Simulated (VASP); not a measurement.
Write the native input for VASP 6.6.1 that does the following.

```
Task                   : single point
Functional             : r2SCAN
Potentials or basis    : VASP PAW PBE potentials, release 64 (Ga_d, N)
Cutoff                 : 520 eV
k mesh                 : 12 × 12 × 12
Occupations            : gaussian, width 0.05 eV
Spin                   : no spin polarisation
Dipole correction      : no
Further INCAR settings : ALGO = Normal; EDIFF = 1e-07; NBANDS = 16
```

Crystal: GaN.

```
Ga N
1.0
     0.00000    2.21715    2.32800
     2.21715    0.00000    2.32800
     2.21715    2.21715    0.00000
Ga N
1 1
Direct
  0.00000 0.00000 0.00000
  0.75000 0.75000 0.75000
```

This cell differs from its parent crystal: ratio of the length along z to the lengths across it x 1.05, volume and fractional coordinates fixed.

One way to write it, as run:

POSCAR

```
GaN
1.0
    0.0000000000      2.2171474665      2.3280048399
    2.2171474665      0.0000000000      2.3280048399
    2.2171474665      2.2171474665      0.0000000000
Ga N
1 1
Direct
    0.0000000000      0.0000000000      0.0000000000
    0.7500000000      0.7500000000      0.7500000000
```

INCAR.step1

```
PREC = Accurate ; ENCUT = 520
ISMEAR = 0 ; SIGMA = 0.05
LREAL = False ; LASPH = True
NELM = 100 ; NBANDS = 16
GGA = PE ; ALGO = Normal
EDIFF = 1E-4 ; LWAVE = True
LCHARG = False
```

INCAR.step2

```
PREC = Accurate ; ENCUT = 520
EDIFF = 1E-7 ; ISMEAR = 0
SIGMA = 0.05 ; LREAL = False
LASPH = True ; NELM = 100
ALGO = Normal ; ISIF = 2
LWAVE = False ; LCHARG = True
METAGGA = R2SCAN ; LMIXTAU = True
LELF = True ; LVHAR = True
NBANDS = 16 ; ISTART = 1
```

KPOINTS

```
regular mesh
0
Gamma
  12 12 12
```

Potentials or basis: VASP PAW PBE potentials, release 64 (Ga_d, N).

Command:

```sh
$ cat potpaw_PBE.64/Ga_d/POTCAR potpaw_PBE.64/N/POTCAR > POTCAR
$ cp INCAR.step1 INCAR
$ mpirun -np 1 vasp_std > vasp.out
$ cp INCAR.step2 INCAR
$ mpirun -np 1 vasp_std > vasp.out
```

It gave:

```yaml
Pressure: -0.2 GPa
Band_gap_on_the_k_mesh: 2.03 eV
```

Caveat: the stress differs along the axes, from -5 to 2 GPa; the PAW data sets were made with another functional, which shifts forces and pressure a little.

Wall time 4.4 min on 1 thread of AMD EPYC 7R32 (Zen 2), with other jobs on the host, peak memory 0.16 GiB.
